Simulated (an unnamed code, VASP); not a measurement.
Two plane-wave programs on P

Contents of INCAR:

```
SYSTEM = P
  PREC = Accurate
  ENCUT = 520
  EDIFF = 1E-6
  ISMEAR = 0
  SIGMA = 0.05
  LREAL = .False.
  LASPH = .True.
  NELM = 100
  ALGO = Normal
  ISIF = 2
  LWAVE = .False.
  LCHARG = .False.
  LDIPOL = .True.
  IDIPOL = 3
  DIPOL = 0.5 0.5 0.379
  GGA = PE
  IVDW = 12
  NBANDS = 30
```

Contents of KPOINTS:

```
Automatic mesh
0
Gamma
  8 6 1
  0 0 0
```

POSCAR

```
P
1.0
    3.2961869271      0.0000000000      0.0000000000
    0.0000000000      4.4391555608      0.0000000000
    0.0000000000      0.0000000000     21.7461973993
P
8
Direct
    0.5000000000      0.9174951521      0.2069327302
    0.0000000000      0.5825048479      0.2069327302
    0.5000000000      0.0825048479      0.3045635326
    0.0000000000      0.4174951521      0.3045635326
    0.5000000000      0.0825048479      0.4530952478
    0.0000000000     -0.2524854563      0.4530952478
    0.5000000000     -0.7524854563      0.5507260501
    0.0000000000     -0.4174951521      0.5507260501
```

Input for the unnamed code:

```yaml
crystal:
  lattice:
    - [3.2961869271, 0.0, 0.0]
    - [0.0, 4.4391555608, 0.0]
    - [0.0, 0.0, 21.7461973993]
  atoms:
    - { symbol: P, position: [0.5, 0.9174951521, 0.2069327302] }
    - { symbol: P, position: [0.0, 0.5825048479, 0.2069327302] }
    - { symbol: P, position: [0.5, 0.0825048479, 0.3045635326] }
    - { symbol: P, position: [0.0, 0.4174951521, 0.3045635326] }
    - { symbol: P, position: [0.5, 0.0825048479, 0.4530952478] }
    - { symbol: P, position: [0.0, -0.2524854563, 0.4530952478] }
    - { symbol: P, position: [0.5, -0.7524854563, 0.5507260501] }
    - { symbol: P, position: [0.0, -0.4174951521, 0.5507260501] }
basis:
  ecutwfc: 420
kpoints:
  mp_grid: { grid: [8, 6, 1] }
hamiltonian:
  xc: pbe
  dispersion: d3bj
scf:
  occupations: { method: gaussian, width: 0.05 }
output:
  forces: true
  eigenvalues: true
efield:
  axis: 3
  dipole_correction: true
  ramp_width: 0.04
```

Alike in both runs: task single point; functional PBE; dispersion D3(BJ); k mesh 8 × 6 × 1; occupations gaussian, width 0.05 eV; no spin polarisation.

|  | VASP | unnamed code |
| --- | --- | --- |
| version | VASP 6.6.1 | unnamed code |
| potentials or method | VASP PAW PBE potentials, release 64 (P) | scalar-relativistic, plane waves, PAW |
| plane-wave cutoff (eV) | 520 | 420 |
| valence electrons in the cell | 40 | 40 |

```tsv
	VASP	unnamed code	unnamed code less VASP
gap on the k mesh at the Fermi level (eV)	0.49	0.48	-0.012
least direct gap on the mesh (eV)	0.49	0.48	-0.012
rms of the force components (eV/Å)	0.049	0.067	+0.0185
```

Atom by atom the forces differ by 0.032 eV/Å (rms over components).

How long it took:

- unnamed code: 21 s of wall time on 1 thread of an Arm Neoverse V1, started by `dft run input.yaml --threads 1 --pin off --max-ram 3072MiB --backend cpu --events-out ev --progress --plain --runs-dir out`.

Each run was timed once on a host shared with other jobs, which can slow it. A time includes anything else that the run computed. The unnamed code was a development build. These times show the scale of the cost.
